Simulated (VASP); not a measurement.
Write the native input for VASP 6.6.1 that does the following.

```
Task                   : single point
Functional             : PBE
Potentials or basis    : VASP PAW PBE potentials, release 64 (C, H)
Cutoff                 : 520 eV
k mesh                 : 2 × 2 × 1
Occupations            : gaussian, width 0.05 eV
Spin                   : no spin polarisation
Dipole correction      : no
Further INCAR settings : LREAL = Auto; ALGO = Normal; EDIFF = 1e-07; NBANDS = 55
```

The structure of H2C19 lies in POSCAR:

```
H2C19
1.0
    7.3980000000      0.0000000000      0.0000000000
   -3.6990000000      6.4068560000      0.0000000000
    0.0000000000      0.0000000000     12.0000000000
C H
19 2
Direct
    0.0123576752      0.0188882946      0.0713716529
    0.2355684632      0.1309975303      0.0710486350
    0.0149330938      0.3518294441      0.0762045342
    0.2319416068      0.4577963273      0.0806504621
    0.0073473562      0.6823304628      0.0802907247
    0.2302009959      0.8010715313      0.1085627813
    0.3489596601      0.0239491820      0.0804104921
    0.5658336053      0.1298217084      0.0762372676
    0.3452168668      0.3507157165      0.0713062866
    0.5684794822      0.4627591129      0.0716512692
    0.3505638374      0.6806898885      0.1089544340
    0.5734844075      0.7993431886      0.0807751203
    0.6793701425      0.0162672786      0.0762853815
    0.9025022994      0.1287293298      0.0712089726
    0.6783224745      0.3529178748      0.0713264203
    0.9013914403      0.4653697666      0.0761686257
    0.6805512641      0.6860037349      0.0713404841
    0.9002749431      0.7956426242      0.0710192600
    0.2900245954      0.7411098444      0.2176712302
    0.4151565900      0.8667735740      0.2650702261
    0.1642803006      0.6158875852      0.2649451395
```

One way to write it, as run:

INCAR

```
PREC     = Accurate       # precision mode
ENCUT    = 520            # plane-wave cutoff, eV
EDIFF    = 1E-7           # SCF threshold, eV
ISMEAR   = 0              # smearing method
SIGMA    = 0.05           # smearing width, eV
LREAL    = Auto         
LASPH    = T              # aspherical terms in the spheres
NELM     = 100            # most SCF steps
ALGO     = Normal         # electronic algorithm
ISIF     = 2              # what is computed and relaxed
LWAVE    = F              # write WAVECAR
LCHARG   = T              # write CHGCAR
GGA      = PE             # functional
LELF     = T              # ELF
LVHAR    = T            
NBANDS   = 55             # bands
```

KPOINTS

```
regular mesh
0
Gamma
  2 2 1
```

Potentials or basis: VASP PAW PBE potentials, release 64 (C, H).

The run is started by

```console
$ cat potpaw_PBE.64/C/POTCAR potpaw_PBE.64/H/POTCAR > POTCAR
$ mpirun -np 1 vasp_std > vasp.out
```

Results of the run:

```yaml
Largest_force: 0.057 eV/Å
Band_gap_on_the_k_mesh: 0.24 eV
```

Caveat: the k points lie up to 0.49 Å⁻¹ apart.

It took 2.7 min on 1 thread of Intel(R) Xeon(R) 6975P-C (Granite Rapids) (shared host), peak memory 0.58 GiB.
